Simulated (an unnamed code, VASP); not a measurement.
## GaN: VASP beside the unnamed code

File POSCAR:

```
GaN
1.0
    4.5070012150      0.0000000000      0.0000000000
    0.0000000000      2.2535006075     -2.2535006075
    0.0000000000      7.2908319084      7.2908319084
Ga N
6 6
Direct
    0.0000000000      0.0000000000      0.8499735110
    0.5000000000      0.5000000000      0.0772562698
    0.0000000000      0.0000000000      0.2317997180
    0.5000000000      0.5000000000      0.3863431663
    0.0000000000      0.0000000000      0.5408866145
    0.5000000000      0.5000000000      0.6954300628
    0.7500000000      0.0000000000      0.3863431663
    0.2500000000      0.5000000000      0.5408866145
    0.7500000000      0.0000000000      0.6954300628
    0.2500000000      0.5000000000      0.8499735110
    0.7500000000      0.0000000000      0.0772562698
    0.2500000000      0.5000000000      0.2317997180
```

File INCAR.step1:

```
PREC = Accurate
ENCUT = 520
ISMEAR = 0
SIGMA = 0.05
LREAL = F
LASPH = T
NELM = 60
NBANDS = 66
GGA = PE
ALGO = Normal
EDIFF = 1E-4
LWAVE = T
LCHARG = F
```

INCAR.step2

```
PREC = Accurate
ENCUT = 520
EDIFF = 1E-6
ISMEAR = 0
SIGMA = 0.05
LREAL = F
LASPH = T
NELM = 60
ALGO = Normal
ISIF = 2
LWAVE = F
LCHARG = T
METAGGA = R2SCAN
LMIXTAU = T
LELF = T
LVHAR = T
NBANDS = 66
ISTART = 1
```

The input KPOINTS:

```
Automatic mesh
0
Gamma
  6 8 3
```

Input for the unnamed code:

```yaml
crystal:
  lattice:
    - [4.507001215, 0.0, 0.0]
    - [0.0, 2.2535006075, -2.2535006075]
    - [0.0, 7.2908319084, 7.2908319084]
  atoms:
    - { symbol: Ga, position: [0.0, 0.0, 0.849973511] }
    - { symbol: Ga, position: [0.5, 0.5, 0.0772562698] }
    - { symbol: Ga, position: [0.0, 0.0, 0.231799718] }
    - { symbol: Ga, position: [0.5, 0.5, 0.3863431663] }
    - { symbol: Ga, position: [0.0, 0.0, 0.5408866145] }
    - { symbol: Ga, position: [0.5, 0.5, 0.6954300628] }
    - { symbol: "N", position: [0.75, 0.0, 0.3863431663] }
    - { symbol: "N", position: [0.25, 0.5, 0.5408866145] }
    - { symbol: "N", position: [0.75, 0.0, 0.6954300628] }
    - { symbol: "N", position: [0.25, 0.5, 0.849973511] }
    - { symbol: "N", position: [0.75, 0.0, 0.0772562698] }
    - { symbol: "N", position: [0.25, 0.5, 0.231799718] }
basis:
  ecutwfc: 500
kpoints:
  mp_grid: { grid: [6, 8, 3] }
hamiltonian:
  xc: r2scan
scf:
  occupations: { method: gaussian, width: 0.05 }
output:
  forces: true
  stress: true
  eigenvalues: true
```

Alike in both runs: task single point; functional r2SCAN; k mesh 6 × 8 × 3; occupations gaussian, width 0.05 eV; no spin polarisation.

|  | VASP | unnamed code |
| --- | --- | --- |
| version | VASP 6.6.1 | unnamed code |
| potentials or method | VASP PAW PBE potentials, release 64 (Ga_d, N), cutoff 520 eV | scalar-relativistic, plane waves, PAW |
| valence electrons in the cell | 108 | 108 |

|  | VASP | unnamed code | unnamed code less VASP |
| --- | --- | --- | --- |
| gap on the k mesh at the Fermi level (eV) | 1.47 | 1.48 | +0.012 |
| least direct gap on the mesh (eV) | 1.47 | 1.48 | +0.012 |
| pressure (GPa) | -5.5 | -6.4 | -0.85 |
| traceless stress, the component that is largest in VASP (GPa) | -4.50 | -4.40 | +0.102 |
| rms of the force components (eV/Å) | 0.509 | 0.501 | -0.0080 |

VASP's potentials were made for PBE, not for r2SCAN. Atom by atom the forces differ by 0.024 eV/Å (rms over components).

Time and hardware:

|  | VASP | unnamed code |
| --- | --- | --- |
| wall time | not given | 20 s |
| run on | 1 core | 2 threads |
| processor | Intel Xeon 8259CL | Intel Xeon 6975P-C (Granite Rapids) |
| launch command | `mpirun -np 1 vasp_std > vasp.out` | `dft run input.yaml --threads 2 --pin off --max-ram 5120MiB --backend cpu --events-out ev --progress --plain --runs-dir out` |

Each run was timed once on a shared host, so it is rough. A time includes anything else that the run computed. The unnamed code was a development build.
